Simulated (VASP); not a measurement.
A run of VASP 6.6.1:

Contents of INCAR:

```
PREC = Accurate
ENCUT = 500
EDIFF = 1E-6
ISMEAR = 0
SIGMA = 0.1
LREAL = False
LASPH = True
NELM = 120
ALGO = Normal
ISIF = 2
LWAVE = False
LCHARG = False
NBANDS = 15
GGA_COMPAT = False
```

The input KPOINTS:

```
Automatic mesh
0
Gamma
  6 6 6
```

Contents of POSCAR:

```
CaS
1.0
    0.0000000000      2.8523742900      2.8523742900
    2.8523742900      0.0000000000      2.8523742900
    2.8523742900      2.8523742900      0.0000000000
Ca S
1 1
Direct
    0.0000000000      0.0000000000      0.0000000000
    0.5000000000      0.5000000000      0.5000000000
```

Potentials or basis: VASP PAW LDA potentials, release 64 (Ca_sv, S).

Run with:

```console
$ cat potpaw_LDA.64/Ca_sv/POTCAR potpaw_LDA.64/S/POTCAR > POTCAR
$ mpirun -np 1 vasp_std > vasp.out
```

Hardware: 1 thread of Intel(R) Xeon(R) Platinum 8259CL CPU @ 2.50GHz (Skylake/Cascade Lake) (shared host).

**Question.** How long does it take, and how much memory?

**Answer.** It took 15 s on 1 thread of Intel(R) Xeon(R) Platinum 8259CL CPU @ 2.50GHz (Skylake/Cascade Lake) (shared host), peak memory 0.14 GiB. Counts: scf iterations 12, k points 16.
